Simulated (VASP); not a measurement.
Input of a VASP 6.6.1 run:

Contents of INCAR:

```
PREC = Accurate
ENCUT = 520
EDIFF = 1E-7
ISMEAR = 0
SIGMA = 0.1
LREAL = F
LASPH = T
NELM = 100
ALGO = Fast
ISIF = 2
LWAVE = F
LCHARG = F
GGA = PS
NBANDS = 18
```

KPOINTS

```
Automatic mesh
0
Gamma
  14 14 14
```

The input POSCAR:

```
ScAl3
1.0
    3.9898726429      0.0000000000      0.0000000000
    0.0000000000      3.9898726429      0.0000000000
    0.0000000000      0.0000000000      3.9898726429
Sc Al
1 3
Direct
    0.0000000000      0.0000000000      0.0000000000
    0.5000000000      0.0000000000      0.5000000000
    0.0000000000      0.5000000000      0.5000000000
    0.5000000000      0.5000000000      0.0000000000
```

Potentials or basis: VASP PAW PBE potentials, release 64 (Sc_sv, Al).

Launch:

```bash
$ cat potpaw_PBE.64/Sc_sv/POTCAR potpaw_PBE.64/Al/POTCAR > POTCAR
$ mpirun -np 1 vasp_std > vasp.out
```

Estimate the pressure.

6.5 GPa.

Estimate the band gap on the k mesh.

zero (bands 10 and 11 overlap by 4.13 eV).

Caveat: the cell differs from its parent crystal (equal strain along all axes, cell held: -2.0 %); the cell stands under pressure; the PAW data sets were made with another functional, which shifts forces and pressure a little.

The PBEsol single point behind this (4 atoms in its input) took 93 s on one MPI rank of Intel Xeon 6975P-C (Granite Rapids). The host was shared with other jobs, which can slow a run.
